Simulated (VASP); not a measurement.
Input of a VASP 6.6.1 run:

The input INCAR:

```
ALGO = Normal ; EDIFF = 1E-6
ENCUT = 520 ; GGA = PE
ISIF = 2 ; ISMEAR = 0
LASPH = True ; LCHARG = False
LREAL = False ; LWAVE = False
NBANDS = 18 ; NELM = 100
PREC = Accurate ; SIGMA = 0.1
```

File KPOINTS:

```
k-points
0
Gamma
  8 8 8
```

POSCAR

```
Li3Ta
1.0
   -1.8131289043      1.8131289043      4.0501061239
    1.8131289043     -1.8131289043      4.0501061239
    1.8131289043      1.8131289043     -4.0501061239
Li Ta
3 1
Direct
    0.5000000000      0.5000000000      0.0000000000
    0.2500000000      0.7500000000      0.5000000000
    0.7500000000      0.2500000000      0.5000000000
    0.0000000000      0.0000000000      0.0000000000
```

Potentials or basis: VASP PAW PBE potentials, release 64 (Li_sv, Ta_pv).

Launch:

```console
$ cat potpaw_PBE.64/Li_sv/POTCAR potpaw_PBE.64/Ta_pv/POTCAR > POTCAR
$ mpirun -np 1 vasp_std > vasp.out
```

(1) Predict the band gap on the k mesh.

Answers

(1) zero (bands 10 and 11 overlap by 0.99 eV).

Caveat: spin-orbit coupling is left out, which moves the levels of the heavy elements.

Time and hardware: the PBE single point behind this (4 atoms in its input) took 90 s on one MPI rank of virtual AMD Turin. The host was shared with other jobs, which can slow a run.
